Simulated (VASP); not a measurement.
# Ti2BN (R-3m) in VASP: a series of runs

Runs on Ti2BN. Level: PBE. Tasks: single point.

Program: VASP 6.6.1. These are calculated values, not measurements. Logs are shortened: lines on timing, memory, paths and dates and some standing lists are left out, and cuts for length are marked.

## 1. The cell of the first run

It takes space group R-3m (No. 166, trigonal). Conventional cell: a = 3.067 Å, b = 3.067 Å, c = 15.431 Å, α = 90.00°, β = 90.00°, γ = 120.00°. Within 2.8 Å of Ti (site symmetry 3m) lie 3 N at 2.15 Å and 3 B at 2.22 Å. B (site symmetry -3m) has 6 Ti at 2.22 Å within 2.9 Å. Within 2.8 Å of N (site symmetry -3m) lie 6 Ti at 2.15 Å.

## 2. Single point, PBE, collinear spin

The input, INCAR:

```
  ALGO = Normal
  EDIFF = 1E-6
  ENCUT = 600
  GGA = PE
  GGA_COMPAT = F
  ISIF = 2
  ISMEAR = 0
  ISPIN = 2
  LASPH = T
  LCHARG = F
  LMAXMIX = 4
  LORBIT = 11
  LREAL = F
  LWAVE = F
  MAGMOM = 1 1 0 0
  NBANDS = 28
  NELM = 200
  PREC = Accurate
  SIGMA = 0.15
```

The input, KPOINTS:

```
k-points
0
Gamma
  5 5 5
```

The input, POSCAR:

```
Ti2BN
1.0
    1.5334864554      0.8853588162      5.1437901007
   -1.5334864554      0.8853588162      5.1437901007
    0.0000000000     -1.7707176373      5.1437900998
Ti B N
2 1 1
Direct
    0.2460523836      0.2460523836      0.2460523836
    0.7539476164      0.7539476164      0.7539476164
    0.0000000000      0.0000000000      0.0000000000
    0.5000000000      0.5000000000      0.5000000000
```

Potentials or basis: VASP PAW PBE potentials, release 64 (Ti_sv, B, N).

On the command line:

```bash
cat potpaw_PBE.64/Ti_sv/POTCAR potpaw_PBE.64/B/POTCAR potpaw_PBE.64/N/POTCAR > POTCAR
mpirun -np 1 vasp_std > vasp.out
```

OUTCAR:

```text
EDIFF = 1E-6
   ENCUT = 600
   GGA = PE
   ISIF = 2
   ISMEAR = 0
   ISPIN = 2
   LASPH = T
   LORBIT = 11
   LREAL = F
   NELM = 200
   PREC = Accurate

 ion  position               nearest neighbor table
   1  0.246  0.246  0.246-   4 2.15   4 2.15   4 2.15   3 2.22   3 2.22   3 2.22
   2  0.754  0.754  0.754-   4 2.15   4 2.15   4 2.15   3 2.22   3 2.22   3 2.22
   3  0.000  0.000  0.000-   2 2.22   1 2.22   2 2.22   2 2.22   1 2.22   1 2.22
   4  0.500  0.500  0.500-   1 2.15   2 2.15   1 2.15   1 2.15   2 2.15   2 2.15

  LATTYP: Found a trigonal (rhomboedric) cell.
 ALAT       =     5.4400383769
 COS(alpha) =     0.8410772917

  Lattice vectors:

 A1 = (   1.5334864554,   0.8853588162,   5.1437901007)
 A2 = (  -1.5334864554,   0.8853588162,   5.1437901007)
 A3 = (   0.0000000000,  -1.7707176373,   5.1437900998)

Analysis of symmetry for initial positions (statically):
=====================================================================
 Subroutine PRICEL returns:
 Original cell was already a primitive cell.

 Routine SETGRP: Setting up the symmetry group for a
 trigonal (rhombohedral) supercell.

 Subroutine GETGRP returns: Found 12 space group operations
 (whereof 12 operations were pure point group operations)
 out of a pool of 12 trial point group operations.

The static configuration has the point symmetry D_3d.

Analysis of symmetry for dynamics (positions and initial velocities):
=====================================================================
 Subroutine PRICEL returns:
 Original cell was already a primitive cell.

 Routine SETGRP: Setting up the symmetry group for a
 trigonal (rhombohedral) supercell.

 Subroutine GETGRP returns: Found 12 space group operations
 (whereof 12 operations were pure point group operations)
 out of a pool of 12 trial point group operations.

The dynamic configuration has the point symmetry D_3d.

Analysis of structural, dynamic, and magnetic symmetry:
=====================================================================
 Subroutine PRICEL returns:
 Original cell was already a primitive cell.

 Routine SETGRP: Setting up the symmetry group for a
 trigonal (rhombohedral) supercell.

 Subroutine GETGRP returns: Found 12 space group operations
 (whereof 12 operations were pure point group operations)
 out of a pool of 12 trial point group operations.

The overall configuration has the point symmetry D_3d.

 Subroutine INISYM returns: Found 12 space group operations
 (whereof 12 operations are pure point group operations),
 and found     1 'primitive' translations

----------------------------------------------------------------------------------------

                                     Primitive cell

  volume of cell :      41.9019

  direct lattice vectors                    reciprocal lattice vectors
     1.533486455  0.885358816  5.143790101     0.326054396  0.188247593  0.064803059
    -1.533486455  0.885358816  5.143790101    -0.326054396  0.188247593  0.064803059
     0.000000000 -1.770717637  5.143790100     0.000000000 -0.376495187  0.064803059

  length of vectors
     5.440038377  5.440038377  5.440038377     0.382031493  0.382031493  0.382031493

  position of ions in fractional coordinates (direct lattice)
     0.246052384  0.246052384  0.246052384
     0.753947616  0.753947616  0.753947616
     0.000000000  0.000000000  0.000000000
     0.500000000  0.500000000  0.500000000

  ion indices of the primitive-cell ions
   primitive index   ion index
                 1           1
                 2           2
                 3           3
                 4           4

----------------------------------------------------------------------------------------

 KPOINTS: k-points

Automatic generation of k-mesh.
 Grid dimensions read from file:
 generate k-points for:    5    5    5

 Generating k-lattice:

  Cartesian coordinates                     Fractional coordinates (reciprocal lattice)
     0.065210879  0.037649519  0.012960612     0.200000000 -0.000000000  0.000000000
    -0.065210879  0.037649519  0.012960612    -0.000000000  0.200000000  0.000000000
     0.000000000 -0.075299037  0.012960612    -0.000000000 -0.000000000  0.200000000

  Length of vectors
     0.076406299  0.076406299  0.076406299

  Shift w.r.t. Gamma in fractional coordinates (k-lattice)
     0.000000000  0.000000000  0.000000000

 Subroutine IBZKPT returns following result:
 ===========================================

 Found     19 irreducible k-points:

 Following reciprocal coordinates:
            Coordinates               Weight
  0.000000  0.000000  0.000000      1.000000
  0.200000  0.000000  0.000000      6.000000
  0.400000  0.000000 -0.000000      6.000000
  0.200000  0.200000  0.000000      6.000000
  0.400000  0.200000 -0.000000     12.000000
 -0.400000  0.200000  0.000000     12.000000
[... 11 lines left out ...]
  0.400000  0.400000  0.400000      2.000000
 -0.400000  0.400000  0.400000      6.000000
   k-points           NKPTS =     19   k-points in BZ     NKDIM =     19   number of bands    NBANDS=     28
   number of dos      NEDOS =    301   number of ions     NIONS =      4
   total plane-waves  NPLWV = 110592
   dimension x,y,z NGX =    48 NGY =   48 NGZ =   48
   dimension x,y,z NGXF=    96 NGYF=   96 NGZF=   96
   ions per type =               2   1   1
   NGX,Y,Z   is equivalent  to a cutoff of  14.67, 14.67, 14.67 a.u.
   NGXF,Y,Z  is equivalent  to a cutoff of  29.34, 29.34, 29.34 a.u.
 SYSTEM =  unknown system
   PREC   = accura    normal or accurate (medium, high low for compatibility)
   ISTART =      0    job   : 0-new  1-cont  2-samecut
   ICHARG =      2    charge: 1-file 2-atom 10-const
   ISPIN  =      2    spin polarized calculation?
   LNONCOLLINEAR =      F non collinear calculations
   LSORBIT =      F    spin-orbit coupling
   LASPH  =      T    aspherical Exc in radial PAW
   ENCUT  =  600.0 eV  44.10 Ry    6.64 a.u.  10.87 10.87 10.87*2*pi/ulx,y,z
   NELM   =    200;   NELMIN=  2; NELMDL= -5     # of ELM steps
   EDIFF  = 0.1E-05   stopping-criterion for ELM
   LREAL  =      F    real-space projection
   EDIFFG = 0.1E-04   stopping-criterion for IOM
   NSW    =      0    number of steps for IOM
   IBRION =     -1    ionic relax: 0-MD 1-quasi-New 2-CG
   NFREE  =      0    steps in history (QN), initial steepest desc. (CG)
   ISIF   =      2    stress and relaxation
   ISYM   =      2    0-nonsym 1-usesym 2-fastsym
   POTIM  = 0.5000    time-step for ionic-motion
   TEBEG  =    0.0;   TEEND  =   0.0 temperature during run
   PSTRESS=    0.0 pullay stress
   NELECT =      32.0000    total number of electrons
   NUPDOWN=      -1.0000    fix difference up-down
   EMIN   =  10.00;   EMAX   =-10.00  energy-range for DOS
   EFERMI =   0.00;   METHOD = LEGACY
   ISMEAR =     0;   SIGMA  =   0.15  broadening in eV -4-tet -1-fermi 0-gaus
   EFERMI_NEDOS =   21; number of points for ismear=-14 and -15
   IALGO  =     38    algorithm
   IMIX   =      4    mixing-type and parameters
     AMIX     =   0.40;   BMIX     =  1.00
     AMIX_MAG =   1.60;   BMIX_MAG =  1.00
  volume/ion in A,a.u.               =      10.48        70.69
  Fermi-wavevector in a.u.,A,eV,Ry     =   1.496397  2.827781 30.466231  2.239205
  Thomas-Fermi vector in A             =   2.608419
   LORBIT       =     11    0 simple, 1 ext, 2 COOP (PROOUT), +10 PAW based schemes
   GGA     = PE    functional components
   LHFCALC =     F    Hartree Fock is set to
   AEXX    =    0.0000 exact exchange contribution
   IVDW    =     0    specifies the selected vdW correction
   LEPSILON=     F    determine dielectric tensor
   LRPA    =     F    only Hartree local field effects (RPA)
 spin polarized calculation
 Gauss-broadening in eV      SIGMA  =   0.15
  energy-cutoff  :      600.00
  volume of cell :       41.90
 maximum number of plane-waves:      1413
 NGX is ok and might be reduce to    48
   NGX = 21   NGY = 21   NGZ = 21

 number of electron      32.0000001 magnetization      -0.0000315

 number of electron      32.0000001 magnetization       0.0000365

 Free energy of the ion-electron system (eV)
  ---------------------------------------------------
  ext. energy  EPLUGINS =         0.00000000
  ---------------------------------------------------
  free energy    TOTEN  =       -35.13387079 eV

  energy without entropy =      -35.11356494  energy(sigma->0) =      -35.12371787

 E-fermi :   9.2339     XC(G=0): -12.4737

 val. band max:        9.1922432893   @ k =   0.4000   0.4000  -0.0000
 cond. band min:       9.3402545961   @ k =   0.4000   0.2000   0.2000
 fundamental gap:      0.1480113068
 Fermi energy:         9.2338617398

 spin component 1

 k-point     1 :       0.0000    0.0000    0.0000
  band No.  band energies     occupation
      1     -47.6127      1.00000
      2     -47.5503      1.00000
      3     -24.1267      1.00000
      4     -23.6910      1.00000
      5     -23.6910      1.00000
      6     -23.6814      1.00000
[... 20 lines left out ...]
     27      17.4919      0.00000
[... 535 lines left out ...]
      5     -23.7741      1.00000
      6     -23.7349      1.00000
[... 20 lines left out ...]
     27      19.4491      0.00000
     28      21.9038      0.00000
 Fermi energy:         9.2338617398

 spin component 2

 k-point     1 :       0.0000    0.0000    0.0000
  band No.  band energies     occupation
      1     -47.6130      1.00000
      2     -47.5505      1.00000
      3     -24.1267      1.00000
      4     -23.6910      1.00000
      5     -23.6910      1.00000
      6     -23.6814      1.00000
[... 20 lines left out ...]
     27      17.4919      0.00000
[... 536 lines left out ...]
      6     -23.7349      1.00000
[... 20 lines left out ...]
     27      19.4488      0.00000
     28      21.9037      0.00000

------------------------ aborting loop because EDIFF is reached ----------------------------------------

  FORCE on cell =-STRESS in cart. coord.  units (eV):
  Direction    XX          YY          ZZ          XY          YZ          ZX
  --------------------------------------------------------------------------------------
  -------------------------------------------------------------------------------------
  Total       -0.0889056     -0.0889056      0.0966813      0.0000000     -0.0000000      0.0000000
  in kB       -3.3994291     -3.3994291      3.6967439      0.0000000     -0.0000000      0.0000000
  external PRESSURE =      -1.0340381 kB  Pullay stress =       0.0000000 kB

 VOLUME and BASIS-vectors are now :
 -----------------------------------------------------------------------------
  energy-cutoff  :      600.00
  volume of cell :       41.90
      direct lattice vectors                 reciprocal lattice vectors
     1.533486455  0.885358816  5.143790101     0.326054396  0.188247593  0.064803059
    -1.533486455  0.885358816  5.143790101    -0.326054396  0.188247593  0.064803059
     0.000000000 -1.770717637  5.143790100     0.000000000 -0.376495187  0.064803059

 POSITION                                       TOTAL-FORCE (eV/Angst)
 -----------------------------------------------------------------------------------
      0.00000     -0.00000      3.79693         0.000000     -0.000000      0.054701
      0.00000     -0.00000     11.63444         0.000000      0.000000     -0.054701
      0.00000      0.00000      0.00000         0.000000     -0.000000     -0.000000
      0.00000     -0.00000      7.71569        -0.000000     -0.000000      0.000000
 -----------------------------------------------------------------------------------
    total drift:                                0.000000     -0.000000      0.000000

  FREE ENERGIE OF THE ION-ELECTRON SYSTEM (eV)
  ---------------------------------------------------
  free  energy   TOTEN  =       -35.1338707905 eV

  energy  without entropy=      -35.1135649409  energy(sigma->0) =      -35.12371787

 total charge

# of ion       s       p       d       tot
------------------------------------------
    1        2.189   6.221   1.951  10.360
    2        2.189   6.221   1.951  10.360
    3        0.776   1.140   0.000   1.916
    4        1.248   2.444   0.000   3.692
--------------------------------------------------
tot          6.401  16.026   3.901  26.328

 magnetization (x)

# of ion       s       p       d       tot
------------------------------------------
    1       -0.000   0.000  -0.000  -0.000
    2       -0.000   0.000  -0.000  -0.000
    3        0.000   0.000   0.000   0.000
    4        0.000   0.000   0.000   0.000
--------------------------------------------------
tot         -0.000   0.000  -0.000  -0.000
```

Run time: 2.6 min. Hardware: 1 thread of Intel Xeon 8481C, shared host; peak memory 0.41 GiB.

Results:

```yaml
Free_energy: -35.1339 eV
Pressure: -0.1 GPa
Largest_force: 0.055 eV/Å
Band_gap_on_the_k_mesh: zero (filled and empty bands overlap)
Net_moment: 0.00 μB per cell
Valence_electrons_inside_the_program's_atomic_spheres: Ti 10.36; B 1.92; N 3.69
```

Forces in eV/Å, atoms in the order of the input:
```
Ti   0.000  0.000  0.055
Ti   0.000  0.000 -0.055
B    0.000  0.000  0.000
N    0.000  0.000  0.000
```

Stress tensor (GPa, compression positive):
```
-0.34  0.00  0.00
 0.00 -0.34  0.00
 0.00  0.00  0.37
```

Caveat: the k points lie up to 0.48 Å⁻¹ apart, too coarse for converged energies and pressures of a metal.

## 3. Single point, PBE, collinear spin

The input, INCAR:

```
ALGO = Normal
EDIFF = 1E-6
ENCUT = 600
GGA = PE
GGA_COMPAT = False
ISIF = 2
ISMEAR = 0
ISPIN = 2
LASPH = True
LCHARG = False
LMAXMIX = 4
LORBIT = 11
LREAL = False
LWAVE = False
MAGMOM = 1 1 0 0
NBANDS = 28
NELM = 200
PREC = Accurate
SIGMA = 0.15
```

KPOINTS is that of step 2.

The input, POSCAR:

```
Ti2BN
1.0
    1.5310901111      0.8839752878      5.1552227173
   -1.5310901111      0.8839752878      5.1552227173
    0.0000000000     -1.7679505756      5.1552227173
Ti B N
2 1 1
Direct
    0.2461186983      0.2461186983      0.2461186983
    0.7538813017      0.7538813017      0.7538813017
    0.0000000000      0.0000000000      0.0000000000
    0.5000000000      0.5000000000      0.5000000000
```

Potentials or basis: VASP PAW PBE potentials, release 64 (Ti_sv, B, N).

On the command line:

```bash
cat potpaw_PBE.64/Ti_sv/POTCAR potpaw_PBE.64/B/POTCAR potpaw_PBE.64/N/POTCAR > POTCAR
mpirun -np 1 vasp_std > vasp.out
```

OUTCAR:

```text
EDIFF = 1E-6
   ENCUT = 600
   GGA = PE
   ISIF = 2
   ISMEAR = 0
   ISPIN = 2
   LASPH = True
   LORBIT = 11
   LREAL = False
   NELM = 200
   PREC = Accurate

 ion  position               nearest neighbor table
   1  0.246  0.246  0.246-   4 2.15   4 2.15   4 2.15   3 2.22   3 2.22   3 2.22
   2  0.754  0.754  0.754-   4 2.15   4 2.15   4 2.15   3 2.22   3 2.22   3 2.22
   3  0.000  0.000  0.000-   2 2.22   2 2.22   1 2.22   1 2.22   2 2.22   1 2.22
   4  0.500  0.500  0.500-   1 2.15   1 2.15   2 2.15   2 2.15   1 2.15   2 2.15
[... 1402 lines left out ...]
  energy-cutoff  :      600.00
  volume of cell :       41.86
      direct lattice vectors                 reciprocal lattice vectors
     1.531090111  0.883975288  5.155222717     0.326564711  0.188542224  0.064659347
    -1.531090111  0.883975288  5.155222717    -0.326564711  0.188542224  0.064659347
     0.000000000 -1.767950576  5.155222717     0.000000000 -0.377084448  0.064659347

 POSITION                                       TOTAL-FORCE (eV/Angst)
 -----------------------------------------------------------------------------------
      0.00000      0.00000      3.80639         0.000000      0.000000      0.012825
      0.00000      0.00000     11.65928         0.000000     -0.000000     -0.012825
      0.00000      0.00000      0.00000         0.000000      0.000000      0.000000
      0.00000      0.00000      7.73283         0.000000      0.000000      0.000000
 -----------------------------------------------------------------------------------
    total drift:                                0.000000      0.000000     -0.000000

  FREE ENERGIE OF THE ION-ELECTRON SYSTEM (eV)
  ---------------------------------------------------
  free  energy   TOTEN  =       -35.1339995778 eV

  energy  without entropy=      -35.1141460655  energy(sigma->0) =      -35.12407282

 total charge

# of ion       s       p       d       tot
------------------------------------------
    1        2.189   6.221   1.951  10.361
    2        2.189   6.221   1.951  10.361
    3        0.776   1.141   0.000   1.917
    4        1.248   2.444   0.000   3.692
--------------------------------------------------
tot          6.402  16.028   3.902  26.332

 magnetization (x)

# of ion       s       p       d       tot
------------------------------------------
    1       -0.000   0.000  -0.000  -0.000
    2       -0.000   0.000  -0.000  -0.000
    3        0.000   0.000   0.000   0.000
    4       -0.000  -0.000   0.000  -0.000
--------------------------------------------------
tot         -0.000   0.000  -0.000  -0.000
```

Wall time 3.3 min (1 thread of Intel Xeon 8481C, shared host); peak memory 0.41 GiB.

What came out:

| Quantity | Value |
| --- | --- |
| Free energy | -35.1340 eV |
| Pressure | 0.1 GPa |
| Largest force | 0.013 eV/Å |
| Band gap on the k mesh | zero (filled and empty bands overlap) |
| Net moment | 0.00 μB per cell |
| Valence electrons inside the program's atomic spheres | Ti 10.36; B 1.92; N 3.69 |

Forces in eV/Å, atoms in the order of the input:
```
Ti   0.000  0.000  0.013
Ti   0.000  0.000 -0.013
B    0.000  0.000  0.000
N    0.000  0.000  0.000
```

Stress tensor (GPa, compression positive):
```
 0.21  0.00  0.00
 0.00  0.21  0.00
 0.00  0.00 -0.06
```

Caveat: the k points lie up to 0.48 Å⁻¹ apart, too coarse for converged energies and pressures of a metal.

The gap in the log of VASP goes by the Fermi energy; the results here count the filled bands.